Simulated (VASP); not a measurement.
A run of VASP 6.6.1:

File INCAR:

```
SYSTEM = TiO2
PREC     = Accurate       ! precision mode
ENCUT    = 600            ! plane-wave cutoff, eV
EDIFF    = 1E-6           ! SCF threshold, eV
ISMEAR   = 0              ! smearing method
SIGMA    = 0.02           ! smearing width, eV
LREAL    = .False.        ! projectors in reciprocal space
LASPH    = .True.         ! aspherical terms in the spheres
NELM     = 80             ! most SCF steps
ALGO     = Normal         ! electronic algorithm
ISIF     = 3              ! what is computed and relaxed
LWAVE    = .False.        ! write WAVECAR
LCHARG   = .False.        ! write CHGCAR
IBRION   = 2              ! ionic algorithm
NSW      = 100            ! ionic steps
EDIFFG   = -0.005         ! ionic threshold
```

KPOINTS

```
Automatic mesh
0
Gamma
  6 6 10
  0 0 0
```

The input POSCAR:

```
TiO2
1.0
    4.5484653260      0.0000000000      0.0000000000
    0.0000000000      4.5484653260      0.0000000000
    0.0000000000      0.0000000000      2.9188689482
Ti O
2 4
Direct
    0.5000000000      0.5000000000      0.0000000000
    0.0000000000      0.0000000000      0.5000000000
    0.6959626575      0.6959626575      0.5000000000
    0.8040373425      0.1959626575      0.0000000000
    0.1959626575      0.8040373425      0.0000000000
    0.3040373425      0.3040373425      0.5000000000
```

Potentials or basis: VASP PAW LDA potentials, release 64 (Ti_sv, O).

Launch:

```bash
$ cat potpaw_LDA.64/Ti_sv/POTCAR potpaw_LDA.64/O/POTCAR > POTCAR
$ mpirun -np 1 vasp_std > vasp.out
```

Hardware: 1 thread of Intel(R) Xeon(R) Platinum 8488C (Sapphire Rapids), with other jobs on the host.

Task: Estimate the wall time of this run.

Result: It took 5 min on 1 thread of Intel(R) Xeon(R) Platinum 8488C (Sapphire Rapids), with other jobs on the host, peak memory 0.22 GiB. Counts: scf iterations 51, k points 60, ion steps 7.
